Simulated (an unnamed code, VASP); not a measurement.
## Yb in VASP and in the unnamed code

```
Yb
1.0
     0.00000    4.47042    4.47042
     4.47042    0.00000    4.47042
     4.47042    4.47042    0.00000
Yb
2
Cartesian
  1.1176 1.1176 1.1176
  7.8232 7.8232 7.8232
```

Alike in both runs: task single point; functional r2SCAN; k mesh 7 × 7 × 7; occupations fermi-dirac, width 0.1 eV; no spin polarisation.

|  | VASP | unnamed code |
| --- | --- | --- |
| version | VASP 6.6.1 | unnamed code |
| potentials or method | VASP PAW PBE potentials, release 64 (Yb) | plane waves (500 eV) with PAW, scalar-relativistic |
| plane-wave cutoff (eV) | 520 | 500 |
| valence electrons in the cell | 48 | 48 |

The unnamed code gave:

```
pressure (GPa) : -0.4
```

**Question.** What did VASP give for the same quantities?

**Answer.** Pressure (GPa): -0.5.

VASP's potentials were made for PBE, not for r2SCAN.

Spin-orbit coupling is off throughout.

Run times:

- unnamed code: 57 s of wall time on 1 thread of an Intel Xeon Platinum 8259CL (Skylake/Cascade Lake), started by `dft run input.yaml --threads 1 --pin off --max-ram 3584MiB --backend cpu --events-out ev --progress --plain --runs-dir out`.

Each time is that of a single run on a shared host, so it is rough. A run may also have computed things that aren't shown. The unnamed code was a development build. These times show the scale of the cost.
